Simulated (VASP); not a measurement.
# Co2PtO4 in VASP: a series of runs

Runs on Co2PtO4. Level: PBEsol. Tasks: single point.

Program: VASP 6.6.1. These are calculated values, not measurements. Logs are shortened: lines on timing, memory, paths and dates and some standing lists are left out, and cuts for length are marked.

## (1) The cell of the first run

The cell holds a slab with vacuum, 7 atoms: a = 2.810 Å, b = 2.810 Å, c = 22.825 Å, α = 90.00°, β = 90.00°, γ = 120.00°.

## (2) Single point, PBEsol

The input, INCAR:

```
SYSTEM = Co2PtO4
PREC = Accurate ; ENCUT = 520
EDIFF = 1E-6 ; ISMEAR = 0
SIGMA = 0.1 ; LREAL = .FALSE.
LASPH = .TRUE. ; NELM = 80
ALGO = Normal ; ISIF = 2
LWAVE = .FALSE. ; LCHARG = .FALSE.
LDIPOL = .TRUE. ; IDIPOL = 3
DIPOL = 0.5 0.5 0.500 ; GGA = PS
EFIELD = -0.6 ; NBANDS = 35
```

The input, KPOINTS:

```
regular mesh
0
G
  12 12 1
  0 0 0
```

The input, POSCAR:

```
Co2PtO4
1.0
    2.8101831225      0.0000000000      0.0000000000
   -1.4050915613      2.4336899734      0.0000000000
    0.0000000000      0.0000000000     22.8253249521
O Co Pt
4 2 1
Direct
    0.0000000000      0.0000000000      0.3285823977
    0.6666666667      0.3333333333      0.4129821504
    0.6666666667      0.3333333333      0.5870178496
    0.3333333333      0.6666666667      0.6714176023
    0.3333333333      0.6666666667      0.3707822740
    0.0000000000      0.0000000000      0.6292177260
    0.6666666667      0.3333333333      0.5000000000
```

Potentials or basis: VASP PAW PBE potentials, release 64 (O, Co, Pt).

Started as:

```sh
cat potpaw_PBE.64/O/POTCAR potpaw_PBE.64/Co/POTCAR potpaw_PBE.64/Pt/POTCAR > POTCAR
mpirun -np 1 vasp_std > vasp.out
```

OUTCAR:

```text
SYSTEM = Co2PtO4
   PREC = Accurate
   ENCUT = 520
   EDIFF = 1E-6
   ISMEAR = 0
   LREAL = .FALSE.
   LASPH = .TRUE.
   NELM = 80
   ISIF = 2
   GGA = PS

 ion  position               nearest neighbor table
   1  0.000  0.000  0.329-   5 1.89   5 1.89   5 1.89
   2  0.667  0.333  0.413-   5 1.89   5 1.89   5 1.89   7 1.99
   3  0.667  0.333  0.587-   6 1.89   6 1.89   6 1.89   7 1.99
   4  0.333  0.667  0.671-   6 1.89   6 1.89   6 1.89
   5  0.333  0.667  0.371-   1 1.89   1 1.89   1 1.89   2 1.89   2 1.89   2 1.89
   6  0.000  0.000  0.629-   4 1.89   4 1.89   4 1.89   3 1.89   3 1.89   3 1.89
   7  0.667  0.333  0.500-   2 1.99   3 1.99

  LATTYP: Found a hexagonal cell.
 ALAT       =     2.8101831225
 C/A-ratio  =     8.1223621227

  Lattice vectors:

 A1 = (   2.8101831225,   0.0000000000,   0.0000000000)
 A2 = (  -1.4050915613,   2.4336899734,   0.0000000000)
 A3 = (   0.0000000000,   0.0000000000,  22.8253249521)

Analysis of symmetry for initial positions (statically):
=====================================================================
 Subroutine PRICEL returns:
 Original cell was already a primitive cell.

 Routine SETGRP: Setting up the symmetry group for a
 hexagonal supercell.

 Subroutine GETGRP returns: Found 12 space group operations
 (whereof  6 operations were pure point group operations)
 out of a pool of 24 trial point group operations.

The static configuration has the point symmetry C_3v.
 The point group associated with its full space group is D_3d.

Analysis of symmetry for dynamics (positions and initial velocities):
=====================================================================
 An external electric field (EFIELD) may reduce the allowed symmetry operations
 Subroutine PRICEL returns:
 Original cell was already a primitive cell.

 Routine SETGRP: Setting up the symmetry group for a
 hexagonal supercell.

 Subroutine GETGRP returns: Found  6 space group operations
 (whereof  6 operations were pure point group operations)
 out of a pool of 24 trial point group operations.

The dynamic configuration has the point symmetry C_3v.

 Subroutine INISYM returns: Found  6 space group operations
 (whereof  6 operations are pure point group operations),
 and found     1 'primitive' translations

----------------------------------------------------------------------------------------

                                     Primitive cell

  volume of cell :     156.1050

  direct lattice vectors                    reciprocal lattice vectors
     2.810183122  0.000000000  0.000000000     0.355848696  0.205449341  0.000000000
    -1.405091561  2.433689973  0.000000000     0.000000000  0.410898681  0.000000000
     0.000000000  0.000000000 22.825324952     0.000000000  0.000000000  0.043810986

  length of vectors
     2.810183122  2.810183123 22.825324952     0.410898681  0.410898681  0.043810986

  position of ions in fractional coordinates (direct lattice)
     0.000000000  0.000000000  0.328582398
     0.666666667  0.333333333  0.412982150
     0.666666667  0.333333333  0.587017850
     0.333333333  0.666666667  0.671417602
     0.333333333  0.666666667  0.370782274
     0.000000000  0.000000000  0.629217726
     0.666666667  0.333333333  0.500000000

  ion indices of the primitive-cell ions
   primitive index   ion index
                 1           1
                 2           2
                 3           3
                 4           4
                 5           5
                 6           6
                 7           7

----------------------------------------------------------------------------------------

 KPOINTS: regular mesh

Automatic generation of k-mesh.
 Grid dimensions read from file:
 generate k-points for:   12   12    1

 Generating k-lattice:

  Cartesian coordinates                     Fractional coordinates (reciprocal lattice)
     0.029654058  0.017120778  0.000000000     0.083333333  0.000000000  0.000000000
     0.000000000  0.034241557  0.000000000     0.000000000  0.083333333  0.000000000
     0.000000000  0.000000000  0.043810986     0.000000000  0.000000000  1.000000000

  Length of vectors
     0.034241557  0.034241557  0.043810986

  Shift w.r.t. Gamma in fractional coordinates (k-lattice)
     0.000000000  0.000000000  0.000000000

 Subroutine IBZKPT returns following result:
 ===========================================

 Found     19 irreducible k-points:

 Following reciprocal coordinates:
            Coordinates               Weight
  0.000000  0.000000  0.000000      1.000000
  0.083333  0.000000  0.000000      6.000000
  0.166667  0.000000  0.000000      6.000000
  0.250000  0.000000  0.000000      6.000000
  0.333333  0.000000  0.000000      6.000000
  0.416667  0.000000  0.000000      6.000000
[... 11 lines left out ...]
  0.333333  0.250000  0.000000     12.000000
  0.333333  0.333333  0.000000      2.000000
   k-points           NKPTS =     19   k-points in BZ     NKDIM =     19   number of bands    NBANDS=     35
   number of dos      NEDOS =    301   number of ions     NIONS =      7
   total plane-waves  NPLWV = 103680
   dimension x,y,z NGX =    24 NGY =   24 NGZ =  180
   dimension x,y,z NGXF=    48 NGYF=   48 NGZF=  360
   ions per type =               4   2   1
   NGX,Y,Z   is equivalent  to a cutoff of  14.20, 14.20, 13.11 a.u.
   NGXF,Y,Z  is equivalent  to a cutoff of  28.40, 28.40, 26.22 a.u.
 SYSTEM =  Co2PtO4
   PREC   = accura    normal or accurate (medium, high low for compatibility)
   ISTART =      0    job   : 0-new  1-cont  2-samecut
   ICHARG =      2    charge: 1-file 2-atom 10-const
   ISPIN  =      1    spin polarized calculation?
   LNONCOLLINEAR =      F non collinear calculations
   LSORBIT =      F    spin-orbit coupling
   LASPH  =      T    aspherical Exc in radial PAW
   ENCUT  =  520.0 eV  38.22 Ry    6.18 a.u.   5.23  5.23 42.44*2*pi/ulx,y,z
   NELM   =     80;   NELMIN=  2; NELMDL= -5     # of ELM steps
   EDIFF  = 0.1E-05   stopping-criterion for ELM
   LREAL  =      F    real-space projection
[... 7 lines left out ...]
   TEBEG  =    0.0;   TEEND  =   0.0 temperature during run
   PSTRESS=    0.0 pullay stress
   NELECT =      52.0000    total number of electrons
   NUPDOWN=      -1.0000    fix difference up-down
   EMIN   =  10.00;   EMAX   =-10.00  energy-range for DOS
   EFERMI =   0.00;   METHOD = LEGACY
   ISMEAR =     0;   SIGMA  =   0.10  broadening in eV -4-tet -1-fermi 0-gaus
   EFERMI_NEDOS =   21; number of points for ismear=-14 and -15
   IALGO  =     38    algorithm
   IMIX   =      4    mixing-type and parameters
     AMIX     =   0.40;   BMIX     =  1.00
     AMIX_MAG =   1.60;   BMIX_MAG =  1.00
  volume/ion in A,a.u.               =      22.30       150.49
  Fermi-wavevector in a.u.,A,eV,Ry     =   1.134846  2.144548 17.522615  1.287876
  Thomas-Fermi vector in A             =   2.271550
   LORBIT       =      0    0 simple, 1 ext, 2 COOP (PROOUT), +10 PAW based schemes
   GGA     = PS    functional components
   LHFCALC =     F    Hartree Fock is set to
   AEXX    =    0.0000 exact exchange contribution
   IVDW    =     0    specifies the selected vdW correction
   LEPSILON=     F    determine dielectric tensor
   LRPA    =     F    only Hartree local field effects (RPA)
 non-spin polarized calculation
 Gauss-broadening in eV      SIGMA  =   0.10
  energy-cutoff  :      520.00
  volume of cell :      156.11
 maximum number of plane-waves:      4228
 NGX is ok and might be reduce to    24
   NGX = 11   NGY = 11   NGZ = 85

 dipolmoment           0.000000      0.000000      0.005392 electrons x Angstroem

 number of electron      51.9999997 magnetization

 dipolmoment           0.000000      0.000000     -0.204121 electrons x Angstroem

 Free energy of the ion-electron system (eV)
  ---------------------------------------------------
  ext. energy  EPLUGINS =         0.00000000
  ---------------------------------------------------
  free energy    TOTEN  =       -49.65975776 eV

  energy without entropy =      -49.61809574  energy(sigma->0) =      -49.63892675

 E-fermi :  -1.3703     XC(G=0):  -5.9193

 val. band max:       -1.3876628705   @ k =   0.1667   0.0833   0.0000
 cond. band min:      -1.3686433776   @ k =   0.1667   0.1667   0.0000
 fundamental gap:      0.0190194928
 Fermi energy:        -1.3703054432

 k-point     1 :       0.0000    0.0000    0.0000
  band No.  band energies     occupation
      1     -22.0789      2.00000
      2     -21.8289      2.00000
      3     -19.4841      2.00000
      4     -19.3661      2.00000
      5      -9.8099      2.00000
      6      -8.5565      2.00000
[... 27 lines left out ...]
     34       4.1933      0.00000
     35       5.5783      0.00000

 k-point     2 :       0.0833    0.0000    0.0000
  band No.  band energies     occupation
      1     -22.0043      2.00000
      2     -21.7513      2.00000
      3     -19.4639      2.00000
      4     -19.3521      2.00000
      5      -9.7525      2.00000
      6      -8.3684      2.00000
[... 27 lines left out ...]
     34       4.4060      0.00000
     35       5.7622      0.00000

 k-point     3 :       0.1667    0.0000    0.0000
  band No.  band energies     occupation
      1     -21.7968      2.00000
      2     -21.5345      2.00000
      3     -19.4067      2.00000
      4     -19.3122      2.00000
      5      -9.6284      2.00000
      6      -8.1831      2.00000
[... 27 lines left out ...]
     34       5.3883      0.00000
     35       6.2929      0.00000
[... 533 lines left out ...]
 k-point    18 :       0.3333    0.2500    0.0000
  band No.  band energies     occupation
      1     -20.8214      2.00000
      2     -20.5004      2.00000
      3     -19.0193      2.00000
      4     -18.9795      2.00000
      5      -9.0635      2.00000
      6      -8.7429      2.00000
[... 27 lines left out ...]
     34       8.6501      0.00000
     35      10.5780      0.00000

 k-point    19 :       0.3333    0.3333    0.0000
  band No.  band energies     occupation
      1     -20.7884      2.00000
      2     -20.4669      2.00000
      3     -18.9912      2.00000
      4     -18.9517      2.00000
      5      -9.0031      2.00000
      6      -8.4455      2.00000
[... 27 lines left out ...]
     34       6.7652      0.00000
     35      11.7804      0.00000

------------------------ aborting loop because EDIFF is reached ----------------------------------------

 vacuum level on the upper side and lower side of the slab       (xc-potential included)         4.046        -4.067

  FORCE on cell =-STRESS in cart. coord.  units (eV):
  Direction    XX          YY          ZZ          XY          YZ          ZX
  --------------------------------------------------------------------------------------
  -------------------------------------------------------------------------------------
  Total       -2.2250955     -2.2250955     -1.2731531      0.0000000      0.0000000      0.0000000
  in kB      -22.8371763    -22.8371763    -13.0669542      0.0000000      0.0000000      0.0000000
  external PRESSURE =     -19.5804356 kB  Pullay stress =       0.0000000 kB

 VOLUME and BASIS-vectors are now :
 -----------------------------------------------------------------------------
  energy-cutoff  :      520.00
  volume of cell :      156.11
      direct lattice vectors                 reciprocal lattice vectors
     2.810183122  0.000000000  0.000000000     0.355848696  0.205449341  0.000000000
    -1.405091561  2.433689973  0.000000000     0.000000000  0.410898681  0.000000000
     0.000000000  0.000000000 22.825324952     0.000000000  0.000000000  0.043810986

 POSITION                                       TOTAL-FORCE (eV/Angst)
 -----------------------------------------------------------------------------------
      0.00000      0.00000      7.50000         0.000000      0.000000      1.185897
      1.40509      0.81123      9.42645        -0.000000      0.000000      0.140559
      1.40509      0.81123     13.39887        -0.000000      0.000000     -0.175530
     -0.00000      1.62246     15.32532         0.000000     -0.000000     -1.377461
     -0.00000      1.62246      8.46323         0.000000     -0.000000     -1.508046
      0.00000      0.00000     14.36210         0.000000      0.000000      1.743821
      1.40509      0.81123     11.41266         0.000000     -0.000000     -0.009241
 -----------------------------------------------------------------------------------
    total drift:                               -0.000000      0.000000     -0.000134

  FREE ENERGIE OF THE ION-ELECTRON SYSTEM (eV)
  ---------------------------------------------------
  free  energy   TOTEN  =       -49.6597577607 eV

  energy  without entropy=      -49.6180957415  energy(sigma->0) =      -49.63892675

 vacuum level on the upper side and lower side of the slab        10.342         2.346
```

It took 7.9 min on 1 thread of Intel Xeon 6975P-C, shared host; peak memory 0.37 GiB.

What came out:

```
Free energy            : -49.6598 eV
Largest force          : 1.744 eV/Å
Band gap on the k mesh : zero (band 26 reaches -1.36 eV, above the bottom of band 27 at -1.49 eV)
```

Forces in eV/Å, atoms in the order of the input:
```
O    0.000  0.000  1.186
O    0.000  0.000  0.141
O    0.000  0.000 -0.176
O    0.000  0.000 -1.377
Co   0.000  0.000 -1.508
Co   0.000  0.000  1.744
Pt   0.000  0.000 -0.009
```

Caveat: the PAW data sets were made with another functional, which shifts forces and pressure a little; spin-orbit coupling is left out, which moves the levels of the heavy elements; the run has no spin polarisation; semilocal functionals often make such compounds metallic where correlation or magnetic order opens a gap, which also shifts bond lengths.

## (3) Single point, PBEsol

The input, INCAR:

```
ALGO = Normal
DIPOL = 0.5 0.5 0.500
EDIFF = 1E-6
EFIELD = -0.1
ENCUT = 520
GGA = PS
IDIPOL = 3
ISIF = 2
ISMEAR = 0
LASPH = True
LCHARG = False
LDIPOL = True
LREAL = False
LWAVE = False
NBANDS = 35
NELM = 60
PREC = Accurate
SIGMA = 0.1
```

The input, KPOINTS:

```
k-points
0
Gamma
  12 12 1
```

POSCAR is that of step 2.

Potentials or basis: VASP PAW PBE potentials, release 64 (O, Co, Pt).

Started as:

```sh
cat potpaw_PBE.64/O/POTCAR potpaw_PBE.64/Co/POTCAR potpaw_PBE.64/Pt/POTCAR > POTCAR
mpirun -np 1 vasp_std > vasp.out
```

Wall time 6.1 min (1 thread of Intel Xeon 6975P-C, shared host); peak memory 0.37 GiB.

It converged, with:

```yaml
Free_energy: -49.6002 eV
Largest_force: 1.644 eV/Å
Band_gap_on_the_k_mesh: zero (band 26 reaches -1.35 eV, above the bottom of band 27 at -1.49 eV)
```

Forces in eV/Å, atoms in the order of the input:
```
O    0.000  0.000  1.272
O    0.000  0.000  0.155
O    0.000  0.000 -0.160
O    0.000  0.000 -1.303
Co   0.000  0.000 -1.606
Co   0.000  0.000  1.644
Pt   0.000  0.000 -0.001
```

Levels at points of the mesh, in eV from the Fermi level:
```tsv
k point	band 23	band 24	band 25	band 26	band 27	band 28	band 29	band 30
(0.00, 0.00, 0.00)	-1.30	-0.67	-0.67	-0.09	0.02	2.41	2.41	2.58
(0.50, 0.00, 0.00)	-0.69	-0.36	-0.34	0.01	0.95	1.81	2.24	2.43
```

Caveat: the PAW data sets were made with another functional, which shifts forces and pressure a little; spin-orbit coupling is left out, which moves the levels of the heavy elements; the run has no spin polarisation; semilocal functionals often make such compounds metallic where correlation or magnetic order opens a gap, which also shifts bond lengths.
